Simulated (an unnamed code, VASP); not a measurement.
## YAl2N3 in VASP and in the unnamed code

The input INCAR:

```
SYSTEM = YAl2N3
PREC = Accurate
ENCUT = 520
EDIFF = 1E-7
ISMEAR = 0
SIGMA = 0.1
LREAL = .False.
LASPH = .True.
NELM = 150
ALGO = Normal
ISIF = 2
LWAVE = .False.
LCHARG = .True.
ISPIN = 2
MAGMOM = 0 0 0 1 1 1
LORBIT = 11
LMAXMIX = 4
GGA = PE
LELF = .True.
LVHAR = .True.
NBANDS = 29
```

The input KPOINTS:

```
regular mesh
0
Gamma
  6 6 6
  0 0 0
```

The input POSCAR:

```
YAl2N3
1.0
    2.8762568535      1.6606076687      3.6528384659
   -2.8762568535      1.6606076687      3.6528384659
    0.0000000000     -3.3212153373      3.6528384659
Y Al N
1 2 3
Direct
    0.5000000000      0.5000000000      0.5000000000
    0.7370275410      0.7370275410      0.7370275410
    0.2629724590      0.2629724590      0.2629724590
    0.5000000000      0.5000000000      0.0000000000
    0.0000000000      0.5000000000      0.5000000000
    0.5000000000      0.0000000000      0.5000000000
```

Input for the unnamed code:

```yaml
crystal:
  lattice:
    - [2.8762568535, 1.6606076687, 3.6528384659]
    - [-2.8762568535, 1.6606076687, 3.6528384659]
    - [0.0, -3.3212153373, 3.6528384659]
  atoms:
    - { symbol: "Y", position: [0.5, 0.5, 0.5] }
    - { symbol: Al, position: [0.737027541, 0.737027541, 0.737027541] }
    - { symbol: Al, position: [0.262972459, 0.262972459, 0.262972459] }
    - { symbol: "N", position: [0.5, 0.5, 0.0], spin: 1.0 }
    - { symbol: "N", position: [0.0, 0.5, 0.5], spin: 1.0 }
    - { symbol: "N", position: [0.5, 0.0, 0.5], spin: 1.0 }
basis:
  ecutwfc: 420
kpoints:
  mp_grid: { grid: [6, 6, 6] }
hamiltonian:
  xc: pbe
scf:
  occupations: { method: gaussian, width: 0.1 }
  lower_state_search: "off"
output:
  forces: true
  stress: true
  eigenvalues: true
  populations: true
magnetization:
  spin_polarized: true
```

Alike in both runs: task single point; functional PBE; k mesh 6 × 6 × 6; occupations gaussian, width 0.1 eV; collinear spin.

|  | VASP | unnamed code |
| --- | --- | --- |
| version | VASP 6.6.1 | unnamed code |
| potentials or method | VASP PAW PBE potentials, release 64 (Y_sv, Al, N) | scalar-relativistic, plane waves, PAW |
| plane-wave cutoff (eV) | 520 | 420 |
| valence electrons in the cell | 32 | 32 |

The unnamed code gave:

| Item | Value |
| --- | --- |
| gap on the k mesh at the Fermi level (eV) | none |
| pressure (GPa) | 0.1 |
| traceless stress, the component that is largest in VASP (GPa) | -0.09 |
| rms of the force components (eV/Å) | 0.000 |
| net moment per atom (μB) | 0.01 |

Q: Which values does VASP return?

A: gap on the k mesh at the Fermi level (eV): none; pressure (GPa): 0.0; traceless stress, the component that is largest in VASP (GPa): -0.14; rms of the force components (eV/Å): 0.004; net moment per atom (μB): 0.00.

Atom by atom the forces differ by 0.005 eV/Å (rms over components). A gap of «none» marks a metal or a gap that the smearing closes. The unnamed code's warnings: seeded moment not kept.

Run times:

|  | VASP | unnamed code |
| --- | --- | --- |
| wall time | not given | 14 s |
| run on | 1 core | 1 thread |
| processor | Intel Xeon Platinum 8488C (Sapphire Rapids) | AMD EPYC 7R43 (Zen 3) |
| launch command | `mpirun -np 1 vasp_std > vasp.out` | `dft run input.yaml --threads 1 --pin off --max-ram 2560MiB --backend cpu --events-out ev --progress --plain --runs-dir out` |

Each run was timed once on a host shared with other jobs, which can slow it. A run may also have computed things that aren't shown. The unnamed code was a development build. These times show the scale of the cost.
